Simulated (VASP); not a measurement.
Input of a VASP 6.6.1 run:

The input INCAR:

```
SYSTEM = Al2Se4I
PREC = Accurate
ENCUT = 400
EDIFF = 1E-6
ISMEAR = -1
SIGMA = 0.05
LREAL = .False.
LASPH = .True.
NELM = 120
ALGO = Normal
ISIF = 2
LWAVE = .False.
LCHARG = .True.
GGA = PE
LELF = .True.
LVHAR = .True.
NBANDS = 28
GGA_COMPAT = .False.
```

Contents of KPOINTS:

```
Automatic mesh
0
Gamma
  3 3 3
  0 0 0
```

The input POSCAR:

```
Al2Se4I
1.0
    0.0000000000      5.9531080000      0.0000000000
    5.9531080000      0.0000000000      0.0000000000
    2.9765540000      2.9765540000     -5.6005940000
Al I Se
2 1 4
Direct
    0.7562655512      0.2728928322      0.4928314747
    0.4763554401      0.4836546526      0.0007013542
    0.0011249533     -0.0091842835      0.0012114786
    0.4064714539      0.4202731521      0.7259940642
    0.5864029556      0.1358119366      0.2747656766
    0.8692639178      0.8613304148      0.7249443541
    0.1419919868      0.5951063936      0.2745585558
```

Potentials or basis: VASP PAW PBE potentials, release 64 (Al, I, Se).

Launch:

```console
$ cat potpaw_PBE.64/Al/POTCAR potpaw_PBE.64/I/POTCAR potpaw_PBE.64/Se/POTCAR > POTCAR
$ mpirun -np 1 vasp_std > vasp.out
```

Question: Predict the band gap on the k mesh.

Answer: Zero (an odd number of electrons rules out a gap without spin polarisation).

Question: Predict the pressure.

Answer: 3.2 GPa.

Question: What does it give for the largest force?

Answer: 1.887 eV/Å.

Forces in eV/Å, atoms in the order of the input:
```
Al  -0.674 -0.265 -0.286
Al   0.719  1.214 -0.322
I   -0.644 -0.525  0.019
Se   0.661  0.887  1.264
Se   1.622 -0.785 -0.562
Se  -0.596 -1.707  0.441
Se  -1.087  1.179 -0.554
```

Caveat: the k points lie up to 0.40 Å⁻¹ apart, too coarse for converged energies and pressures of a metal; spin-orbit coupling is left out, which moves the levels of the heavy elements; an odd number of electrons without spin polarisation forces a metal; a magnetic or distorted state may lie lower.

Run time: the PBE single point behind this (7 atoms in its input) took 70 s of wall time on one MPI rank of Intel Xeon (Emerald Rapids). The host was shared with other jobs, which can slow a run.
